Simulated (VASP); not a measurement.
# TiRu4 (P6/mmm) in VASP: single point with PBE

Aim: the single point of TiRu4 with PBE.

Everything below comes from runs of VASP 6.6.1. Logs are shortened: lines on timing, memory, paths and dates and some standing lists are left out, and cuts for length are marked.

### 1 The cell of the first run

The structure is hexagonal, space group P6/mmm (No. 191). The conventional cell has a = 4.289 Å, b = 4.289 Å, c = 5.219 Å, α = 90.00°, β = 90.00°, γ = 120.00°. Ti (site symmetry 6/mmm) has 12 Ru at 2.88 Å within 3.8 Å. Within 3.0 Å of Ru (site symmetry 3m) lie 5 Ru at 2.30 to 2.92 Å and 3 Ti at 2.88 Å.

The cell was generated, and may not be a known phase.

### 2 Single point, PBE

Contents of INCAR:

```
PREC = Accurate ; ENCUT = 500
EDIFF = 1E-6 ; ISMEAR = 0
SIGMA = 0.2 ; LREAL = F
LASPH = T ; NELM = 120
ALGO = Normal ; ISIF = 2
LWAVE = F ; LCHARG = F
GGA = PE ; NBANDS = 42
GGA_COMPAT = F
```

Contents of KPOINTS:

```
Automatic mesh
0
Gamma
  5 5 3
```

Contents of POSCAR:

```
TiRu4
1.0
    4.2889512187      0.0000000033      0.0000000000
   -2.1444756122      3.7143407094      0.0000000000
    0.0000000000      0.0000000000      5.2194213132
Ti Ru
1 4
Direct
    0.0000000000      0.0000000000      0.5000000000
    0.3333333333      0.6666666667      0.2199515524
    0.6666666667      0.3333333333      0.2199515524
    0.6666666667      0.3333333333      0.7800484476
    0.3333333333      0.6666666667      0.7800484476
```

Potentials or basis: VASP PAW PBE potentials, release 64 (Ti_sv, Ru_pv).

The run is started by

```bash
cat potpaw_PBE.64/Ti_sv/POTCAR potpaw_PBE.64/Ru_pv/POTCAR > POTCAR
mpirun -np 1 vasp_std > vasp.out
```

OUTCAR:

```text
PREC = Accurate
   ENCUT = 500
   EDIFF = 1E-6
   ISMEAR = 0
   LREAL = F
   LASPH = T
   NELM = 120
   ISIF = 2
   GGA = PE

 ion  position               nearest neighbor table
   1  0.000  0.000  0.500-   2 2.88   3 2.88   4 2.88   5 2.88   3 2.88   4 2.88   2 2.88   5 2.88
                             3 2.88   4 2.88   2 2.88   5 2.88
   2  0.333  0.667  0.220-   5 2.30   3 2.48   3 2.48   3 2.48   1 2.88   1 2.88   1 2.88   5 2.92

   3  0.667  0.333  0.220-   4 2.30   2 2.48   2 2.48   2 2.48   1 2.88   1 2.88   1 2.88   4 2.92

   4  0.667  0.333  0.780-   3 2.30   5 2.48   5 2.48   5 2.48   1 2.88   1 2.88   1 2.88   3 2.92

   5  0.333  0.667  0.780-   2 2.30   4 2.48   4 2.48   4 2.48   1 2.88   1 2.88   1 2.88   2 2.92

  LATTYP: Found a hexagonal cell.
 ALAT       =     4.2889512187
 C/A-ratio  =     1.2169458329

  Lattice vectors:

 A1 = (   4.2889512187,   0.0000000033,   0.0000000000)
 A2 = (  -2.1444756122,   3.7143407094,   0.0000000000)
 A3 = (   0.0000000000,   0.0000000000,   5.2194213132)

Analysis of symmetry for initial positions (statically):
=====================================================================
 Subroutine PRICEL returns:
 Original cell was already a primitive cell.

 Routine SETGRP: Setting up the symmetry group for a
 hexagonal supercell.

 Subroutine GETGRP returns: Found 24 space group operations
 (whereof 24 operations were pure point group operations)
 out of a pool of 24 trial point group operations.

The static configuration has the point symmetry D_6h.

Analysis of symmetry for dynamics (positions and initial velocities):
=====================================================================
 Subroutine PRICEL returns:
 Original cell was already a primitive cell.

 Routine SETGRP: Setting up the symmetry group for a
 hexagonal supercell.

 Subroutine GETGRP returns: Found 24 space group operations
 (whereof 24 operations were pure point group operations)
 out of a pool of 24 trial point group operations.

The dynamic configuration has the point symmetry D_6h.

 Subroutine INISYM returns: Found 24 space group operations
 (whereof 24 operations are pure point group operations),
 and found     1 'primitive' translations

----------------------------------------------------------------------------------------

                                     Primitive cell

  volume of cell :      83.1486

  direct lattice vectors                    reciprocal lattice vectors
     4.288951219  0.000000003  0.000000000     0.233157233  0.134613392  0.000000000
    -2.144475612  3.714340709  0.000000000    -0.000000000  0.269226783  0.000000000
     0.000000000  0.000000000  5.219421313     0.000000000  0.000000000  0.191592121

  length of vectors
     4.288951219  4.288951219  5.219421313     0.269226783  0.269226783  0.191592121

  position of ions in fractional coordinates (direct lattice)
     0.000000000  0.000000000  0.500000000
     0.333333333  0.666666667  0.219951552
     0.666666667  0.333333333  0.219951552
     0.666666667  0.333333333  0.780048448
     0.333333333  0.666666667  0.780048448

  ion indices of the primitive-cell ions
   primitive index   ion index
                 1           1
                 2           2
                 3           3
                 4           4
                 5           5

----------------------------------------------------------------------------------------

 KPOINTS: Automatic mesh

Automatic generation of k-mesh.
 Grid dimensions read from file:
 generate k-points for:    5    5    3

 Generating k-lattice:

  Cartesian coordinates                     Fractional coordinates (reciprocal lattice)
     0.046631447  0.026922678  0.000000000     0.200000000  0.000000000  0.000000000
    -0.000000000  0.053845357  0.000000000     0.000000000  0.200000000  0.000000000
     0.000000000  0.000000000  0.063864040     0.000000000  0.000000000  0.333333333

  Length of vectors
     0.053845357  0.053845357  0.063864040

  Shift w.r.t. Gamma in fractional coordinates (k-lattice)
     0.000000000  0.000000000  0.000000000

 Subroutine IBZKPT returns following result:
 ===========================================

 Found     10 irreducible k-points:

 Following reciprocal coordinates:
            Coordinates               Weight
  0.000000  0.000000  0.000000      1.000000
  0.200000  0.000000  0.000000      6.000000
  0.400000  0.000000  0.000000      6.000000
  0.200000  0.200000  0.000000      6.000000
  0.400000  0.200000  0.000000      6.000000
  0.000000  0.000000  0.333333      2.000000
  0.200000  0.000000  0.333333     12.000000
  0.400000  0.000000  0.333333     12.000000
  0.200000  0.200000  0.333333     12.000000
  0.400000  0.200000  0.333333     12.000000
   k-points           NKPTS =     10   k-points in BZ     NKDIM =     10   number of bands    NBANDS=     42
   number of dos      NEDOS =    301   number of ions     NIONS =      5
   total plane-waves  NPLWV =  40960
   dimension x,y,z NGX =    32 NGY =   32 NGZ =   40
   dimension x,y,z NGXF=    64 NGYF=   64 NGZF=   80
   ions per type =               1   4
   NGX,Y,Z   is equivalent  to a cutoff of  12.40, 12.40, 12.74 a.u.
   NGXF,Y,Z  is equivalent  to a cutoff of  24.81, 24.81, 25.48 a.u.
 SYSTEM =  unknown system
   PREC   = accura    normal or accurate (medium, high low for compatibility)
   ISTART =      0    job   : 0-new  1-cont  2-samecut
   ICHARG =      2    charge: 1-file 2-atom 10-const
   ISPIN  =      1    spin polarized calculation?
   LNONCOLLINEAR =      F non collinear calculations
   LSORBIT =      F    spin-orbit coupling
   LASPH  =      T    aspherical Exc in radial PAW
   ENCUT  =  500.0 eV  36.75 Ry    6.06 a.u.   7.82  7.82  9.52*2*pi/ulx,y,z
   NELM   =    120;   NELMIN=  2; NELMDL= -5     # of ELM steps
   EDIFF  = 0.1E-05   stopping-criterion for ELM
   LREAL  =      F    real-space projection
   EDIFFG = 0.1E-04   stopping-criterion for IOM
   NSW    =      0    number of steps for IOM
   IBRION =     -1    ionic relax: 0-MD 1-quasi-New 2-CG
   NFREE  =      0    steps in history (QN), initial steepest desc. (CG)
   ISIF   =      2    stress and relaxation
   ISYM   =      2    0-nonsym 1-usesym 2-fastsym
   POTIM  = 0.5000    time-step for ionic-motion
   TEBEG  =    0.0;   TEEND  =   0.0 temperature during run
   PSTRESS=    0.0 pullay stress
   NELECT =      68.0000    total number of electrons
   NUPDOWN=      -1.0000    fix difference up-down
   EMIN   =  10.00;   EMAX   =-10.00  energy-range for DOS
   EFERMI =   0.00;   METHOD = LEGACY
   ISMEAR =     0;   SIGMA  =   0.20  broadening in eV -4-tet -1-fermi 0-gaus
   EFERMI_NEDOS =   21; number of points for ismear=-14 and -15
   IALGO  =     38    algorithm
   IMIX   =      4    mixing-type and parameters
     AMIX     =   0.40;   BMIX     =  1.00
     AMIX_MAG =   1.60;   BMIX_MAG =  1.00
  volume/ion in A,a.u.               =      16.63       112.22
  Fermi-wavevector in a.u.,A,eV,Ry     =   1.530944  2.893065 31.889207  2.343791
  Thomas-Fermi vector in A             =   2.638357
   LORBIT       =      0    0 simple, 1 ext, 2 COOP (PROOUT), +10 PAW based schemes
   GGA     = PE    functional components
   LHFCALC =     F    Hartree Fock is set to
   AEXX    =    0.0000 exact exchange contribution
   IVDW    =     0    specifies the selected vdW correction
   LEPSILON=     F    determine dielectric tensor
   LRPA    =     F    only Hartree local field effects (RPA)
 non-spin polarized calculation
 Gauss-broadening in eV      SIGMA  =   0.20
  energy-cutoff  :      500.00
  volume of cell :       83.15
 maximum number of plane-waves:      2149
 NGX is ok and might be reduce to    32

 number of electron      68.0000009 magnetization

 Free energy of the ion-electron system (eV)
  ---------------------------------------------------
  ext. energy  EPLUGINS =         0.00000000
  ---------------------------------------------------
  free energy    TOTEN  =       -43.04695522 eV

  energy without entropy =      -42.97001972  energy(sigma->0) =      -43.00848747

 E-fermi :   9.4876     XC(G=0): -12.4375

 val. band max:        9.4210072661   @ k =   0.2000   0.2000   0.0000
 cond. band min:       9.5614636848   @ k =   0.2000   0.2000   0.3333
 fundamental gap:      0.1404564187
 Fermi energy:         9.4875725395

 k-point     1 :       0.0000    0.0000    0.0000
  band No.  band energies     occupation
      1     -47.7465      2.00000
      2     -33.9899      2.00000
      3     -33.7645      2.00000
      4     -33.6310      2.00000
      5     -33.6310      2.00000
      6     -33.4716      2.00000
[... 34 lines left out ...]
     41      12.2671      0.00000
     42      12.2672      0.00000

 k-point     2 :       0.2000    0.0000    0.0000
  band No.  band energies     occupation
      1     -47.7464      2.00000
      2     -33.9718      2.00000
      3     -33.7838      2.00000
      4     -33.6549      2.00000
      5     -33.5792      2.00000
      6     -33.4935      2.00000
[... 34 lines left out ...]
     41      12.0558      0.00000
     42      12.1467      0.00000

 k-point     3 :       0.4000    0.0000    0.0000
  band No.  band energies     occupation
      1     -47.7463      2.00000
      2     -33.9292      2.00000
      3     -33.8282      2.00000
      4     -33.6907      2.00000
      5     -33.5263      2.00000
      6     -33.4681      2.00000
[... 34 lines left out ...]
     41      11.3590      0.00000
     42      11.8420      0.00000

 k-point     4 :       0.2000    0.2000    0.0000
  band No.  band energies     occupation
      1     -47.7463      2.00000
      2     -33.9397      2.00000
      3     -33.8173      2.00000
      4     -33.6932      2.00000
      5     -33.5305      2.00000
      6     -33.4753      2.00000
[... 34 lines left out ...]
     41      11.6886      0.00000
     42      12.3507      0.00000

 k-point     5 :       0.4000    0.2000    0.0000
  band No.  band energies     occupation
      1     -47.7463      2.00000
      2     -33.9026      2.00000
      3     -33.8553      2.00000
      4     -33.7175      2.00000
      5     -33.5544      2.00000
      6     -33.3593      2.00000
[... 34 lines left out ...]
     41      11.5834      0.00000
     42      11.8865      0.00000

 k-point     6 :       0.0000    0.0000    0.3333
  band No.  band energies     occupation
      1     -47.7464      2.00000
      2     -33.9066      2.00000
      3     -33.6904      2.00000
      4     -33.6210      2.00000
      5     -33.6210      2.00000
      6     -33.4819      2.00000
[... 34 lines left out ...]
     41      11.4039      0.00000
     42      12.0269      0.00000

 k-point     7 :       0.2000    0.0000    0.3333
  band No.  band energies     occupation
      1     -47.7464      2.00000
      2     -33.8888      2.00000
      3     -33.7089      2.00000
      4     -33.6443      2.00000
      5     -33.5689      2.00000
      6     -33.5043      2.00000
[... 34 lines left out ...]
     41      11.5052      0.00000
     42      11.5109      0.00000

 k-point     8 :       0.4000    0.0000    0.3333
  band No.  band energies     occupation
      1     -47.7463      2.00000
      2     -33.8472      2.00000
      3     -33.7514      2.00000
      4     -33.6792      2.00000
      5     -33.5381      2.00000
      6     -33.4595      2.00000
[... 34 lines left out ...]
     41      11.3915      0.00000
     42      11.6952      0.00000

 k-point     9 :       0.2000    0.2000    0.3333
  band No.  band energies     occupation
      1     -47.7463      2.00000
      2     -33.8575      2.00000
      3     -33.7409      2.00000
      4     -33.6831      2.00000
      5     -33.5409      2.00000
      6     -33.4648      2.00000
[... 34 lines left out ...]
     41      11.4450      0.00000
     42      11.4915      0.00000

 k-point    10 :       0.4000    0.2000    0.3333
  band No.  band energies     occupation
      1     -47.7463      2.00000
      2     -33.8217      2.00000
      3     -33.7770      2.00000
      4     -33.7081      2.00000
      5     -33.5641      2.00000
      6     -33.3498      2.00000
[... 34 lines left out ...]
     41      11.2935      0.00000
     42      11.6551      0.00000

------------------------ aborting loop because EDIFF is reached ----------------------------------------

  FORCE on cell =-STRESS in cart. coord.  units (eV):
  Direction    XX          YY          ZZ          XY          YZ          ZX
  --------------------------------------------------------------------------------------
  -------------------------------------------------------------------------------------
  Total        0.1888149      0.1888149      0.4351707      0.0000000     -0.0000000      0.0000000
  in kB        3.6382423      3.6382423      8.3852317      0.0000000     -0.0000000      0.0000000
  external PRESSURE =       5.2205721 kB  Pullay stress =       0.0000000 kB

 VOLUME and BASIS-vectors are now :
 -----------------------------------------------------------------------------
  energy-cutoff  :      500.00
  volume of cell :       83.15
      direct lattice vectors                 reciprocal lattice vectors
     4.288951219  0.000000003  0.000000000     0.233157233  0.134613392  0.000000000
    -2.144475612  3.714340709  0.000000000    -0.000000000  0.269226783  0.000000000
     0.000000000  0.000000000  5.219421313     0.000000000  0.000000000  0.191592121

 POSITION                                       TOTAL-FORCE (eV/Angst)
 -----------------------------------------------------------------------------------
      0.00000      0.00000      2.60971         0.000000     -0.000000      0.000000
     -0.00000      2.47623      1.14802        -0.000000     -0.000000      0.086116
      2.14448      1.23811      1.14802         0.000000      0.000000      0.086116
      2.14448      1.23811      4.07140        -0.000000      0.000000     -0.086116
     -0.00000      2.47623      4.07140         0.000000     -0.000000     -0.086116
 -----------------------------------------------------------------------------------
    total drift:                               -0.000000      0.000000     -0.000000

  FREE ENERGIE OF THE ION-ELECTRON SYSTEM (eV)
  ---------------------------------------------------
  free  energy   TOTEN  =       -43.0469552220 eV

  energy  without entropy=      -42.9700197154  energy(sigma->0) =      -43.00848747
```

Run time: 28 s. Hardware: 1 thread of Intel Xeon (Emerald Rapids), shared host; peak memory 0.19 GiB.

Results:

- Free energy: -43.0470 eV
- Pressure: 0.5 GPa
- Largest force: 0.086 eV/Å
- Band gap on the k mesh: zero (bands 34 and 35 overlap by 2.10 eV)

Forces in eV/Å, atoms in the order of the input:
```
Ti   0.000  0.000  0.000
Ru   0.000  0.000  0.086
Ru   0.000  0.000  0.086
Ru   0.000  0.000 -0.086
Ru   0.000  0.000 -0.086
```

Caveat: the k points lie up to 0.40 Å⁻¹ apart, too coarse for converged energies and pressures of a metal.

The gap in the log of VASP goes by the Fermi energy; the results here count the filled bands.